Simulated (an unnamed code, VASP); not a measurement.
## Two plane-wave programs on TiAl3

Contents of INCAR:

```
PREC = Accurate
ENCUT = 550
EDIFF = 1E-6
ISMEAR = 0
SIGMA = 0.15
LREAL = False
LASPH = True
NELM = 300
ALGO = All
ISIF = 2
LWAVE = False
LCHARG = False
GGA = PS
NBANDS = 31
GGA_COMPAT = False
ISEARCH = 1
KPAR = 4
```

KPOINTS

```
Automatic mesh
0
Gamma
  10 8 8
```

POSCAR

```
TiAl3
1.0
   -3.9479576782      0.0000000000      0.0000000000
    0.0000000000      3.9479576782      3.9479576782
    0.0000000000      3.9479576782     -3.9479576782
Ti Al
2 6
Direct
    0.0000000000     -0.0101824800     -0.0101824800
    0.0000000000      0.5101824800      0.5101824800
    0.5000000000      0.7314587678      0.7685412322
    0.5000000000      0.2685412322      0.2314587678
    0.5000000000      0.7314587678      0.2314587678
    0.5000000000      0.2685412322      0.7685412322
    1.0000000000      0.4931014824      0.0068985176
    1.0000000000      0.0068985176      0.4931014824
```

Input for the unnamed code:

```yaml
crystal:
  lattice:
    - [-3.9479576782, 0.0, 0.0]
    - [0.0, 3.9479576782, 3.9479576782]
    - [0.0, 3.9479576782, -3.9479576782]
  atoms:
    - { symbol: Ti, position: [0.0, -0.01018248, -0.01018248] }
    - { symbol: Ti, position: [0.0, 0.51018248, 0.51018248] }
    - { symbol: Al, position: [0.5, 0.7314587678, 0.7685412322] }
    - { symbol: Al, position: [0.5, 0.2685412322, 0.2314587678] }
    - { symbol: Al, position: [0.5, 0.7314587678, 0.2314587678] }
    - { symbol: Al, position: [0.5, 0.2685412322, 0.7685412322] }
    - { symbol: Al, position: [1.0, 0.4931014824, 0.0068985176] }
    - { symbol: Al, position: [1.0, 0.0068985176, 0.4931014824] }
basis:
  ecutwfc: 520.0
kpoints:
  mp_grid: { grid: [10, 8, 8] }
hamiltonian:
  xc: pbesol
  pseudopotentials: { kind: paw, paw: { folder: soft_1 } }
scf:
  occupations: { method: gaussian, width: 0.15 }
output:
  forces: true
  stress: true
  eigenvalues: true
```

Change from the starting cell: mode 4 frozen in at -0.080 Å and mode 18 at -0.146 Å (largest displacements).

Alike in both runs: task single point; functional PBEsol; k mesh 10 × 8 × 8; occupations gaussian, width 0.15 eV; no spin polarisation.

|  | VASP | unnamed code |
| --- | --- | --- |
| version | VASP 6.6.1 | unnamed code |
| potentials or method | VASP PAW PBE potentials, release 64 (Ti_sv, Al) | scalar-relativistic, plane waves, PAW |
| plane-wave cutoff (eV) | 550 | 520 |
| valence electrons in the cell | 42 | 42 |

The unnamed code gave:

- gap on the k mesh at the Fermi level (eV): none
- pressure (GPa): 1.7
- traceless stress, the component that is largest in VASP (GPa): -0.87
- rms of the force components (eV/Å): 0.574

Question: Estimate VASP's values.

Answer: gap on the k mesh at the Fermi level (eV): none; pressure (GPa): 1.8; traceless stress, the component that is largest in VASP (GPa): -0.88; rms of the force components (eV/Å): 0.578.

VASP's potentials were made for PBE, not for PBEsol, and the unnamed code warns of the same on its side. Atom by atom the forces differ by 0.004 eV/Å (rms over components). A gap of «none» marks a metal or a gap that the smearing closes. The functional is the same, so the differences come from potentials, cutoffs and numerics.

Cost of the runs:

- unnamed code: 15 s of wall time on 4 threads of an Arm Neoverse V1, started by `dft run input.yaml --threads 4 --pin off --max-ram 8192MiB --backend cpu --events-out ev --progress --plain --runs-dir out`.

Each time is that of a single run on a host shared with other jobs, which can slow it. A time includes anything else that the run computed. The unnamed code was a development build.
